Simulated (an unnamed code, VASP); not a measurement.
MgTe: VASP beside the unnamed code

```
CELL_PARAMETERS angstrom
0.00000 3.23200 3.23200
3.23200 0.00000 3.23200
3.23200 3.23200 0.00000
ATOMIC_POSITIONS crystal
Te 0.25000 0.25000 0.25000
Mg 0.00000 0.00000 0.00000
```

Alike in both runs: functional LDA; k mesh 5 × 5 × 5; occupations fermi-dirac, width 0.05 eV; non-collinear spin, spin-orbit coupling.

```csv
,VASP,unnamed code
version,VASP 6.6.1,unnamed code
potentials or method,"VASP PAW LDA potentials, release 64 (Te, Mg)",unnamed-code PAW
plane-wave cutoff (eV),600,420
valence electrons in the cell,8,26
task,single point,band structure
```

```tsv
	VASP	unnamed code	unnamed code less VASP
pressure (GPa)	-1.5	-1.5	+0.03
net moment per atom (μB)	0.00	0.00	0.000
```

LDA's correlation is that of Perdew and Zunger in VASP and of Perdew and Wang (1992) in the unnamed code. VASP's potentials hold 8 valence electrons a cell and the unnamed code's 26, so a difference there can come from the potentials and not from the codes.

Run times:

- unnamed code: 21 s of wall time on 2 threads of an Arm Neoverse V1, started by `dft run input.yaml --threads 2 --pin off --max-ram 5632MiB --backend cpu --events-out ev --progress --plain --runs-dir out`.

Each time is that of a single run on a shared host, so it is rough. A time includes anything else that the run computed. The unnamed code was a development build.
